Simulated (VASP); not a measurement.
Crystal: Hg.

```xyz
3
Lattice="5.4667 0.0000 0.0000 -2.7333 4.7343 0.0000 0.0000 0.0000 3.1852" Properties=species:S:1:pos:R:3 pbc="T T T"
Hg    0.0000    3.1562    1.5926
Hg    2.7333    1.5781    1.5926
Hg    0.0000    0.0000    0.0000
```

* Program: VASP 6.6.1
* Task: relaxation of cell and atoms
* Functional: r2SCAN
* Potentials or basis: VASP PAW PBE potentials, release 64 (Hg)
* Cutoff: 600 eV
* k mesh: 4 × 4 × 6
* Occupations: fermi-dirac, width 0.1 eV
* Spin: no spin polarisation

At the start: pressure -0.1 GPa; volume 27.48 Å³/atom.

Problem. Where does the relaxation end?

Solution. Over 4 steps the energy falls by 2.4 meV/atom and the volume is 27.37 Å³/atom (-0.4 %); space group P6/mmm (No. 191, to 0.1 Å) before and after.

Step by step:
```csv
step,energy change (eV),largest force (eV/Å),pressure (GPa),volume (Å³)
1,0.0000,0.0000,-0.06,82.44
2,-0.0030,0.0000,-0.04,82.32
3,-0.0071,0.0000,0.06,81.95
4,-0.0071,0.0000,0.00,82.12
```

Final structure:
```xyz
3
Lattice="5.5267 0.0000 0.0000 -2.7634 4.7863 0.0000 0.0000 0.0000 3.1046" Properties=species:S:1:pos:R:3 pbc="T T T"
Hg    0.0000    3.1908    1.5523
Hg    2.7634    1.5954    1.5523
Hg    5.5267    0.0000    0.0000
```

Caveat: the PAW data sets were made with another functional, which shifts forces and pressure a little.

Cost: the r2SCAN cell relaxation behind this (3 atoms in its input) took 6.1 min (wall time) on one MPI rank of Intel Xeon 8481C. Command: `mpirun -np 1 vasp_std > vasp.out`. The host was shared, so the time is rough.
